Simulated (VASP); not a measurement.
Write the native input for VASP 6.6.1 that does the following.

| Item | Value |
| --- | --- |
| Task | single point |
| Functional | PBEsol |
| Potentials or basis | VASP PAW PBE potentials, release 64 (Fe, Co) |
| Cutoff | 520 eV |
| k mesh | 10 × 10 × 1 |
| Occupations | gaussian, width 0.1 eV |
| Spin | collinear spin, ferromagnetic start |
| Starting moments | [2.99, 2.99, 2.99, 1.98, 1.98, 1.98] μB |
| Dipole correction | yes |
| Further INCAR settings | ALGO = Normal; EDIFF = 1e-06; NBANDS = 38 |

The structure of FeCo lies in POSCAR:

```
FeCo
1.0
    2.8004162579      0.0000000000      0.0000000000
    0.0000000000      2.8004162579      0.0000000000
    0.0000000000      0.0000000000     24.0010406447
Fe Co
3 3
Direct
    0.5000000000      0.5000000000      0.3541513106
    0.5000000000      0.5000000000      0.4708302621
    0.5000000000      0.5000000000      0.5891315348
    0.0000000000      0.0000000000      0.4124907864
    0.0000000000      0.0000000000      0.5280702746
    0.0000000000      0.0000000000      0.6407608833
```

These files were run (other wordings do the same):

INCAR

```
PREC     = Accurate       # precision mode
ENCUT    = 520            # plane-wave cutoff, eV
EDIFF    = 1E-6           # SCF threshold, eV
ISMEAR   = 0              # smearing method
SIGMA    = 0.1            # smearing width, eV
LREAL    = False          # projectors in reciprocal space
LASPH    = True           # aspherical terms in the spheres
NELM     = 150            # most SCF steps
ALGO     = Normal         # electronic algorithm
ISIF     = 2              # what is computed and relaxed
LWAVE    = False          # write WAVECAR
LCHARG   = True           # write CHGCAR
ISPIN    = 2              # spin polarisation
MAGMOM   = 2.99 2.99 2.99 1.98 1.98 1.98 # initial moments
LORBIT   = 11             # projections on sites
LMAXMIX  = 4              # l up to which the mixer works
LDIPOL   = True         
IDIPOL   = 3            
DIPOL    = 0.5 0.5 0.499
GGA      = PS             # functional
LELF     = True           # ELF
LVHAR    = True         
LVACPOTAV= True         
NBANDS   = 38             # bands
```

KPOINTS

```
regular mesh
0
Gamma
  10 10 1
```

Potentials or basis: VASP PAW PBE potentials, release 64 (Fe, Co).

The run is started by

```console
$ cat potpaw_PBE.64/Fe/POTCAR potpaw_PBE.64/Co/POTCAR > POTCAR
$ mpirun -np 1 vasp_std > vasp.out
```

It gave:

- Largest force: 0.442 eV/Å
- Net moment: 13.63 μB per cell
- Site moments: Fe +2.94, +2.70, +2.59; Co +1.72, +1.69, +1.79 μB
- Valence electrons inside the program's atomic spheres: Fe 6.94, 7.27, 7.30; Co 8.31, 8.12 (each value once)

Caveat: the PAW data sets were made with another functional, which shifts forces and pressure a little.

Wall time 21 min on 1 thread of Oxide Virtual Turin-like Processor, on a shared host, peak memory 0.51 GiB.
